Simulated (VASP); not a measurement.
# EuSb (F-43m) in VASP: notebook, part 2 of 3

VASP 6.6.1. The steps go on from the part before.

### 3 Single point, PBE, collinear spin, ferromagnetic start

This run uses another cell than the first one, of 41.42 Å³/atom, 1.039 times its volume.

File INCAR:

```
PREC = Accurate
ENCUT = 520
EDIFF = 1E-6
ISMEAR = 0
SIGMA = 0.05
LREAL = F
LASPH = T
NELM = 150
ALGO = Normal
ISIF = 2
LWAVE = F
LCHARG = T
ISPIN = 2
MAGMOM = 7.12 0
LORBIT = 11
LMAXMIX = 6
GGA = PE
LELF = T
LVHAR = T
NBANDS = 22
```

File KPOINTS:

```
Automatic mesh
0
Gamma
  6 6 6
```

File POSCAR:

```
EuSb
1.0
    0.0000000000      3.4598143788      3.4598143788
    3.4598143788      0.0000000000      3.4598143788
    3.4598143788      3.4598143788      0.0000000000
Eu Sb
1 1
Direct
    0.0000000000      0.0000000000      0.0000000000
    0.2500000000      0.2500000000      0.2500000000
```

Potentials or basis: VASP PAW PBE potentials, release 64 (Eu, Sb).

Run with:

```console
cat potpaw_PBE.64/Eu/POTCAR potpaw_PBE.64/Sb/POTCAR > POTCAR
mpirun -np 1 vasp_std > vasp.out
```

OUTCAR:

```text
PREC = Accurate
   ENCUT = 520
   EDIFF = 1E-6
   ISMEAR = 0
   LREAL = F
   LASPH = T
   NELM = 150
   ISIF = 2
   ISPIN = 2
   LORBIT = 11
   GGA = PE

 ion  position               nearest neighbor table
   1  0.000  0.000  0.000-   2 3.00   2 3.00   2 3.00   2 3.00
   2  0.250  0.250  0.250-   1 3.00   1 3.00   1 3.00   1 3.00

  LATTYP: Found a face centered cubic cell.
 ALAT       =     6.9196287576

  Lattice vectors:

 A1 = (   0.0000000000,   3.4598143788,   3.4598143788)
 A2 = (   3.4598143788,   0.0000000000,   3.4598143788)
 A3 = (   3.4598143788,   3.4598143788,   0.0000000000)

Analysis of symmetry for initial positions (statically):
=====================================================================
 Subroutine PRICEL returns:
 Original cell was already a primitive cell.

 Routine SETGRP: Setting up the symmetry group for a
 face centered cubic supercell.

 Subroutine GETGRP returns: Found 24 space group operations
 (whereof 24 operations were pure point group operations)
 out of a pool of 48 trial point group operations.

The static configuration has the point symmetry T_d .

Analysis of symmetry for dynamics (positions and initial velocities):
=====================================================================
 Subroutine PRICEL returns:
 Original cell was already a primitive cell.

 Routine SETGRP: Setting up the symmetry group for a
 face centered cubic supercell.

 Subroutine GETGRP returns: Found 24 space group operations
 (whereof 24 operations were pure point group operations)
 out of a pool of 48 trial point group operations.

The dynamic configuration has the point symmetry T_d .

Analysis of structural, dynamic, and magnetic symmetry:
=====================================================================
 Subroutine PRICEL returns:
 Original cell was already a primitive cell.

 Routine SETGRP: Setting up the symmetry group for a
 face centered cubic supercell.

 Subroutine GETGRP returns: Found 24 space group operations
 (whereof 24 operations were pure point group operations)
 out of a pool of 48 trial point group operations.

The overall configuration has the point symmetry T_d .

 Subroutine INISYM returns: Found 24 space group operations
 (whereof 24 operations are pure point group operations),
 and found     1 'primitive' translations

----------------------------------------------------------------------------------------

                                     Primitive cell

  volume of cell :      82.8301

  direct lattice vectors                    reciprocal lattice vectors
     0.000000000  3.459814379  3.459814379    -0.144516424  0.144516424  0.144516424
     3.459814379  0.000000000  3.459814379     0.144516424 -0.144516424  0.144516424
     3.459814379  3.459814379  0.000000000     0.144516424  0.144516424 -0.144516424

  length of vectors
     4.892916418  4.892916418  4.892916418     0.250309788  0.250309788  0.250309788

  position of ions in fractional coordinates (direct lattice)
     0.000000000  0.000000000  0.000000000
     0.250000000  0.250000000  0.250000000

  ion indices of the primitive-cell ions
[... 56 lines left out ...]
 SYSTEM =  unknown system
   PREC   = accura    normal or accurate (medium, high low for compatibility)
   ISTART =      0    job   : 0-new  1-cont  2-samecut
   ICHARG =      2    charge: 1-file 2-atom 10-const
   ISPIN  =      2    spin polarized calculation?
   LNONCOLLINEAR =      F non collinear calculations
   LSORBIT =      F    spin-orbit coupling
   LASPH  =      T    aspherical Exc in radial PAW
   ENCUT  =  520.0 eV  38.22 Ry    6.18 a.u.   9.10  9.10  9.10*2*pi/ulx,y,z
   NELM   =    150;   NELMIN=  2; NELMDL= -5     # of ELM steps
   EDIFF  = 0.1E-05   stopping-criterion for ELM
   LREAL  =      F    real-space projection
   EDIFFG = 0.1E-04   stopping-criterion for IOM
   NSW    =      0    number of steps for IOM
   IBRION =     -1    ionic relax: 0-MD 1-quasi-New 2-CG
   NFREE  =      0    steps in history (QN), initial steepest desc. (CG)
   ISIF   =      2    stress and relaxation
   ISYM   =      2    0-nonsym 1-usesym 2-fastsym
   POTIM  = 0.5000    time-step for ionic-motion
   TEBEG  =    0.0;   TEEND  =   0.0 temperature during run
   PSTRESS=    0.0 pullay stress
   NELECT =      22.0000    total number of electrons
   NUPDOWN=      -1.0000    fix difference up-down
   EMIN   =  10.00;   EMAX   =-10.00  energy-range for DOS
   EFERMI =   0.00;   METHOD = LEGACY
   ISMEAR =     0;   SIGMA  =   0.05  broadening in eV -4-tet -1-fermi 0-gaus
   EFERMI_NEDOS =   21; number of points for ismear=-14 and -15
   IALGO  =     38    algorithm
   IMIX   =      4    mixing-type and parameters
     AMIX     =   0.40;   BMIX     =  1.00
     AMIX_MAG =   1.60;   BMIX_MAG =  1.00
  volume/ion in A,a.u.               =      41.42       279.48
  Fermi-wavevector in a.u.,A,eV,Ry     =   1.052332  1.988620 15.067138  1.107403
  Thomas-Fermi vector in A             =   2.187411
   LORBIT       =     11    0 simple, 1 ext, 2 COOP (PROOUT), +10 PAW based schemes
   GGA     = PE    functional components
   LHFCALC =     F    Hartree Fock is set to
   AEXX    =    0.0000 exact exchange contribution
   IVDW    =     0    specifies the selected vdW correction
   LEPSILON=     F    determine dielectric tensor
   LRPA    =     F    only Hartree local field effects (RPA)
 spin polarized calculation
 Gauss-broadening in eV      SIGMA  =   0.05
  energy-cutoff  :      520.00
  volume of cell :       82.83
 maximum number of plane-waves:      2252
   NGX = 19   NGY = 19   NGZ = 19

 number of electron      21.9999992 magnetization       6.0105798

 Free energy of the ion-electron system (eV)
  ---------------------------------------------------
  ext. energy  EPLUGINS =         0.00000000
  ---------------------------------------------------
  free energy    TOTEN  =       -16.13909055 eV

  energy without entropy =      -16.13272337  energy(sigma->0) =      -16.13590696

 E-fermi :   1.8970     XC(G=0):  -8.2371

 val. band max:        1.8903771035   @ k =  -0.1667   0.1667   0.0000
 cond. band min:       1.9128479082   @ k =   0.3333   0.1667   0.0000
 fundamental gap:      0.0224708047
 Fermi energy:         1.8969972263

 spin component 1

 k-point     1 :       0.0000    0.0000    0.0000
  band No.  band energies     occupation
      1     -39.1808      1.00000
      2     -17.8502      1.00000
      3     -17.8502      1.00000
      4     -17.8502      1.00000
      5      -6.2009      1.00000
      6       1.0860      1.00000
[... 389 lines left out ...]
     21       9.9120      0.00000
     22      10.1747      0.00000
 Fermi energy:         1.8969972263

 spin component 2

 k-point     1 :       0.0000    0.0000    0.0000
  band No.  band energies     occupation
      1     -36.2300      1.00000
      2     -15.7616      1.00000
      3     -15.7616      1.00000
      4     -15.7616      1.00000
      5      -6.4524      1.00000
      6       1.2049      1.00000
[... 389 lines left out ...]
     21      10.4863      0.00000
     22      10.6266      0.00000

------------------------ aborting loop because EDIFF is reached ----------------------------------------

  FORCE on cell =-STRESS in cart. coord.  units (eV):
  Direction    XX          YY          ZZ          XY          YZ          ZX
  --------------------------------------------------------------------------------------
  -------------------------------------------------------------------------------------
  Total        2.1932017      2.1932017      2.1932017      0.0000000     -0.0000000      0.0000000
  in kB       42.4229394     42.4229394     42.4229394      0.0000000     -0.0000000      0.0000000
  external PRESSURE =      42.4229394 kB  Pullay stress =       0.0000000 kB

 VOLUME and BASIS-vectors are now :
 -----------------------------------------------------------------------------
  energy-cutoff  :      520.00
  volume of cell :       82.83
      direct lattice vectors                 reciprocal lattice vectors
     0.000000000  3.459814379  3.459814379    -0.144516424  0.144516424  0.144516424
     3.459814379  0.000000000  3.459814379     0.144516424 -0.144516424  0.144516424
     3.459814379  3.459814379  0.000000000     0.144516424  0.144516424 -0.144516424

 POSITION                                       TOTAL-FORCE (eV/Angst)
 -----------------------------------------------------------------------------------
      0.00000      0.00000      0.00000         0.000000      0.000000      0.000000
      1.72991      1.72991      1.72991        -0.000000     -0.000000     -0.000000
 -----------------------------------------------------------------------------------
    total drift:                                0.000000      0.000000      0.000000

  FREE ENERGIE OF THE ION-ELECTRON SYSTEM (eV)
  ---------------------------------------------------
  free  energy   TOTEN  =       -16.1390905547 eV

  energy  without entropy=      -16.1327233664  energy(sigma->0) =      -16.13590696

 total charge

# of ion       s       p       d       f       tot
--------------------------------------------------
    1        2.061   5.725   0.422   6.492  14.700
    2        1.144   1.432   0.006   0.000   2.582
--------------------------------------------------
tot          3.205   7.157   0.428   6.492  17.282

 magnetization (x)

# of ion       s       p       d       f       tot
--------------------------------------------------
    1       -0.006  -0.128   0.027   6.449   6.341
    2       -0.007  -0.237   0.002   0.000  -0.242
--------------------------------------------------
tot         -0.014  -0.365   0.028   6.449   6.098
```

Run time: 1.8 min. Hardware: 1 thread of Intel Xeon Platinum 8259CL at 2.50GHz (Skylake/Cascade Lake), shared host; peak memory 0.27 GiB.

Results:

```
Free energy                                           : -16.1391 eV
Pressure                                              : 4.2 GPa
Band gap on the k mesh                                : zero (filled and empty bands overlap)
Net moment                                            : 6.01 μB per cell
Site moments                                          : Eu +6.34; Sb -0.24 μB
Valence electrons inside the program's atomic spheres : Eu 14.70; Sb 2.58
```

Caveat: spin-orbit coupling is left out, which moves the levels of the heavy elements; a cell with one magnetic atom can't hold antiferromagnetic order, which such compounds often take; without U or exact exchange the f levels are misplaced, which can close gaps and shift moments and volumes.

(Continued in part 3 of 3.)
